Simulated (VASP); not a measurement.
**InSb: single point with PBE+D3(BJ)**

System: InSb, a slab with vacuum.

```
CELL_PARAMETERS angstrom
4.83035 0.00000 0.00000
-2.41518 4.18321 0.00000
0.00000 0.00000 28.00000
ATOMIC_POSITIONS crystal
In 0.33333 0.66667 0.51241
Sb 0.66667 0.33333 0.48759
```

This cell differs from its parent crystal: biaxial strain +0.040, then relaxed in part.

* Program: VASP 6.6.1
* Task: single point
* Functional: PBE
* Dispersion: D3(BJ)
* Potentials or basis: VASP PAW PBE potentials, release 64 (In_d, Sb)
* Cutoff: 400 eV
* k mesh: 6 × 6 × 1
* Occupations: gaussian, width 0.02 eV
* Spin: no spin polarisation
* Dipole correction: yes
* Further INCAR settings: ALGO = Normal; EDIFF = 1e-06; NBANDS = 16; NELMDL = -8

The band gap on the k mesh is 0.19 eV (least direct gap 0.39 eV). The dispersion energy per atom is -0.128 eV.

Levels at points of the mesh, in eV from the valence-band top:
```
           k point  band 6  band 7  band 8  band 9  band 10  band 11  band 12  band 13
(0.00, 0.00, 0.00)   -9.04   -2.21   -0.20   -0.20     0.19     2.99     3.85     3.85
(0.50, 0.00, 0.00)   -8.15   -4.86   -1.20   -0.39     1.23     2.18     5.27     6.00
```

Run time: 64 s on 1 thread of Intel Xeon 8481C (shared host), peak memory 0.44 GiB.

Caveat: the cell differs from its parent crystal (biaxial strain +0.040, then relaxed in part); semilocal functionals underestimate gaps, and a narrow one can read as zero; spin-orbit coupling is left out, which moves the levels of the heavy elements.
